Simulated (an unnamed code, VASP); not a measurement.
## Two plane-wave programs on ScInSbP3

The input INCAR:

```
SYSTEM = ScInSbP3
ALGO     = Normal         ! electronic algorithm
EDIFF    = 1E-6           ! SCF threshold, eV
ENCUT    = 500            ! plane-wave cutoff, eV
GGA      = PE             ! functional
GGA_COMPAT= .False.      
ISIF     = 2              ! what is computed and relaxed
ISMEAR   = 0              ! smearing method
LASPH    = .True.         ! aspherical terms in the spheres
LCHARG   = .False.        ! write CHGCAR
LREAL    = .False.        ! projectors in reciprocal space
LWAVE    = .False.        ! write WAVECAR
NBANDS   = 36             ! bands
NELM     = 120            ! most SCF steps
PREC     = Accurate       ! precision mode
SIGMA    = 0.1            ! smearing width, eV
```

File KPOINTS:

```
k-points
0
Gamma
  6 6 4
  0 0 0
```

File POSCAR:

```
ScInSbP3
1.0
    5.3774526600      0.0000000000      0.0000000000
   -2.6887263300      4.6570106100      0.0000000000
    0.0000000000      0.0000000000      6.4187000300
Sc In Sb P
1 1 1 3
Direct
    0.6666666700      0.3333333300      0.0000000000
    0.3333333300      0.6666666700      0.5000000000
    0.0000000000      0.0000000000      0.5000000000
    0.1418073500      0.8581926500      0.0000000000
    0.1418073500      0.2836147000      0.0000000000
    0.7163853000      0.8581926500      0.0000000000
```

Input for the unnamed code:

```yaml
crystal:
  lattice:
    - [5.37745266, 0.0, 0.0]
    - [-2.68872633, 4.65701061, 0.0]
    - [0.0, 0.0, 6.41870003]
  atoms:
    - { symbol: Sc, position: [0.66666667, 0.33333333, 0.0] }
    - { symbol: In, position: [0.33333333, 0.66666667, 0.5] }
    - { symbol: Sb, position: [0.0, 0.0, 0.5] }
    - { symbol: P, position: [0.14180735, 0.85819265, 0.0] }
    - { symbol: P, position: [0.14180735, 0.2836147, 0.0] }
    - { symbol: P, position: [0.7163853, 0.85819265, 0.0] }
basis:
  ecutwfc: 420
kpoints:
  mp_grid: { grid: [6, 6, 4] }
hamiltonian:
  xc: pbe
scf:
  occupations: { method: gaussian, width: 0.1 }
  lower_state_search: "off"
output:
  forces: true
  stress: true
  eigenvalues: true
```

Alike in both runs: task single point; functional PBE; k mesh 6 × 6 × 4; occupations gaussian, width 0.1 eV; no spin polarisation.

|  | VASP | unnamed code |
| --- | --- | --- |
| version | VASP 6.6.1 | unnamed code |
| potentials or method | VASP PAW PBE potentials, release 64 (Sc_sv, In_d, Sb_d_GW, P) | scalar-relativistic, plane waves, PAW |
| plane-wave cutoff (eV) | 500 | 420 |
| valence electrons in the cell | 54 | 54 |

```csv
,VASP,unnamed code,unnamed code less VASP
gap on the k mesh at the Fermi level (eV),none,none,-
pressure (GPa),-2.9,-2.9,+0.07
"traceless stress, the component that is largest in VASP (GPa)",-0.75,-0.80,-0.053
rms of the force components (eV/Å),0.205,0.239,+0.0334
```

Atom by atom the forces differ by 0.033 eV/Å (rms over components). A gap of «none» marks a metal or a gap that the smearing closes. With one functional, cell and mesh, what is left measures potentials, basis and numerics.

Spin-orbit coupling is off throughout.

Run times:

|  | unnamed code | VASP |
| --- | --- | --- |
| wall time | 32 s | not given |
| run on | 1 thread | 1 core |
| processor | AMD EPYC 7571 | Intel Xeon 6975P-C (Granite Rapids) |
| launch command | `dft run input.yaml --threads 1 --pin off --max-ram 2560MiB --backend cpu --events-out ev --progress --plain --runs-dir out` | `mpirun -np 1 vasp_std > vasp.out` |

Each time is that of a single run on a host shared with other jobs, which can slow it. A run may also have computed things that aren't shown. The unnamed code was a development build. These times show the scale of the cost.
